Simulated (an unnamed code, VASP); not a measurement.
**CdTe: VASP beside the unnamed code**

```
Cd Te
1.0
     3.08559   -3.11510    0.00000
     3.08559    3.11510    0.00000
     0.00000    0.00000    6.13099
Cd Te
2 2
Direct
  0.27703 0.72297 0.75000
  0.72297 0.27703 0.25000
  0.76614 0.23386 0.75000
  0.23386 0.76614 0.25000
```

Change from the starting cell: volume scaled by 1.02.

Alike in both runs: task single point; functional PBEsol; k mesh 9 × 9 × 6; occupations fermi-dirac, width 0.05 eV; no spin polarisation.

|  | VASP | unnamed code |
| --- | --- | --- |
| version | VASP 6.6.1 | unnamed code |
| potentials or method | VASP PAW PBE potentials, release 64 (Cd, Te), cutoff 520 eV | all-electron LAPW, scalar-relativistic |

|  | VASP | unnamed code | unnamed code less VASP |
| --- | --- | --- | --- |
| pressure (GPa) | -3.8 | -3.9 | -0.15 |
| traceless stress, the component that is largest in VASP (GPa) | 0.21 | 0.20 | -0.006 |
| rms of the force components (eV/Å) | 0.031 | 0.033 | +0.0021 |

VASP's potentials were made for PBE, not for PBEsol. Atom by atom the forces differ by 0.003 eV/Å (rms over components). The unnamed code ran all-electron here, and VASP with PAW potentials.

Neither program's run includes spin-orbit coupling.

Time and hardware:

- unnamed code: 53 s of wall time on 1 thread of an Intel Xeon 6975P-C (Granite Rapids), started by `dft run input.yaml --threads 1 --pin off --max-ram 6144MiB --backend cpu --events-out ev --progress --plain --runs-dir out`.

Each run was timed once on a shared host, so it is rough. A run may also have computed things that aren't shown. The unnamed code was a development build. These times show the scale of the cost.
